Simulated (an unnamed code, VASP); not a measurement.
**Two plane-wave programs on TiSi**

POSCAR

```
TiSi
1.0
    3.8127853766      0.0000000000      0.0000000000
    0.0000000000      1.8165394101      2.0762868814
    0.0000000000     -1.8165394101      2.0762868814
Ti Si
1 1
Direct
    0.0000000000      0.0503224027      0.0503224027
    0.5000000000      0.5511775973      0.5511775973
```

The input INCAR.step1:

```
SYSTEM = TiSi
  PREC = Accurate
  ENCUT = 520
  ISMEAR = 0
  SIGMA = 0.15
  LREAL = .False.
  LASPH = .True.
  NELM = 80
  NBANDS = 15
  GGA = PE
  ALGO = Normal
  EDIFF = 1E-4
  LWAVE = .True.
  LCHARG = .False.
```

INCAR.step2

```
SYSTEM = TiSi
  PREC = Accurate
  ENCUT = 520
  EDIFF = 1E-7
  ISMEAR = 0
  SIGMA = 0.15
  LREAL = .False.
  LASPH = .True.
  NELM = 80
  ALGO = Normal
  ISIF = 2
  LWAVE = .False.
  LCHARG = .True.
  METAGGA = R2SCAN
  LMIXTAU = .True.
  LELF = .True.
  LVHAR = .True.
  NBANDS = 15
  ISTART = 1
```

Contents of KPOINTS:

```
regular mesh
0
Gamma
  18 24 24
  0 0 0
```

Input for the unnamed code:

```yaml
crystal:
  lattice:
    - [3.8127853766, 0.0, 0.0]
    - [0.0, 1.8165394101, 2.0762868814]
    - [0.0, -1.8165394101, 2.0762868814]
  atoms:
    - { symbol: Ti, position: [0.0, 0.0503224027, 0.0503224027] }
    - { symbol: Si, position: [0.5, 0.5511775973, 0.5511775973] }
basis:
  ecutwfc: 500
kpoints:
  mp_grid: { grid: [18, 24, 24] }
hamiltonian:
  xc: r2scan
scf:
  occupations: { method: gaussian, width: 0.15 }
output:
  forces: true
  stress: true
  eigenvalues: true
```

Alike in both runs: task single point; functional r2SCAN; k mesh 18 × 24 × 24; occupations gaussian, width 0.15 eV; no spin polarisation.

```csv
,VASP,unnamed code
version,VASP 6.6.1,unnamed code
potentials or method,"VASP PAW PBE potentials, release 64 (Ti_sv, Si)","scalar-relativistic, plane waves, PAW"
plane-wave cutoff (eV),520,500
valence electrons in the cell,16,16
```

```csv
,VASP,unnamed code,unnamed code less VASP
gap on the k mesh at the Fermi level (eV),none,none,-
pressure (GPa),0.4,0.0,-0.43
"traceless stress, the component that is largest in VASP (GPa)",-0.10,-0.06,+0.043
```

VASP's potentials were made for PBE, not for r2SCAN. A gap of «none» marks a metal or a gap that the smearing closes. The functional is the same, so the differences come from potentials, cutoffs and numerics.

Run times:

- unnamed code: 88 s of wall time on 1 thread of an Intel Xeon at 2.7 GHz, started by `dft run input.yaml --threads 1 --pin off --max-ram 2560MiB --backend cpu --events-out ev --progress --plain --runs-dir out`.

Each time is that of a single run on a host shared with other jobs, which can slow it. A time includes anything else that the run computed. The unnamed code was a development build. These times show the scale of the cost.
